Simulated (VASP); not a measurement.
Set up this calculation in VASP 6.6.1, as the native input.

```yaml
Task: relaxation of cell and atoms
Functional: PBE
Potentials_or_basis: VASP PAW PBE potentials, release 64 (B, Ru_pv)
Cutoff: 500 eV
k_mesh: 6 × 6 × 4
Occupations: gaussian, width 0.1 eV
Spin: no spin polarisation
Dipole_correction: no
Further_INCAR_settings: ALGO = Normal; EDIFF = 1e-07; IBRION = 2; EDIFFG = -0.04; NSW = 90; ISIF = 3
```

The structure of B5Ru lies in POSCAR:

```
B5Ru
1.0
    2.8070687000      0.0000000000      0.0000000000
   -1.4035343500      2.4309928000      0.0000000000
    0.0000000000      0.0000000000      6.3109917800
B Ru
5 1
Direct
    0.3333333300      0.6666666700      0.7469553200
    0.6666666700      0.3333333300      0.7469553200
    0.6666666700      0.3333333300      0.2530446800
    0.3333333300      0.6666666700      0.2530446800
    0.0000000000      0.0000000000      0.5000000000
    0.0000000000      0.0000000000      0.0000000000
```

The cell was generated, and may not be a known phase.

The input as run:

INCAR

```
PREC = Accurate
ENCUT = 500
EDIFF = 1E-7
ISMEAR = 0
SIGMA = 0.1
LREAL = F
LASPH = T
NELM = 120
ALGO = Normal
ISIF = 3
LWAVE = F
LCHARG = F
GGA = PE
IBRION = 2
NSW = 90
EDIFFG = -0.04
GGA_COMPAT = F
NELMIN = 4
```

KPOINTS

```
Automatic mesh
0
Gamma
  6 6 4
```

Potentials or basis: VASP PAW PBE potentials, release 64 (B, Ru_pv).

Launch:

```bash
$ cat potpaw_PBE.64/B/POTCAR potpaw_PBE.64/Ru_pv/POTCAR > POTCAR
$ mpirun -np 1 vasp_std > vasp.out
```

Results of the run:

```yaml
Relaxed_volume: 7.73 Å³/atom
Relaxed_cell: a = 2.908 Å, b = 2.908 Å, c = 6.333 Å, α = 90.00°, β = 90.00°, γ = 120.00°
Space_group_after_relaxing_to_0.1_Å: P6/mmm (No. 191)
Energy_gained_by_relaxing: 205.5 meV/atom
Ionic_steps: 10
Pressure_after_relaxing: 0.2 GPa
Largest_force_after_relaxing: 0.028 eV/Å
Band_gap_on_the_k_mesh: zero (an odd number of electrons rules out a gap without spin polarisation)
```

Caveat: the k points lie up to 0.42 Å⁻¹ apart in the final cell, too coarse for converged energies and pressures of a metal; an odd number of electrons without spin polarisation forces a metal; a magnetic or distorted state may lie lower.

It took 4.1 min on 1 thread of Intel Xeon 8481C, with other jobs on the host, peak memory 0.16 GiB.
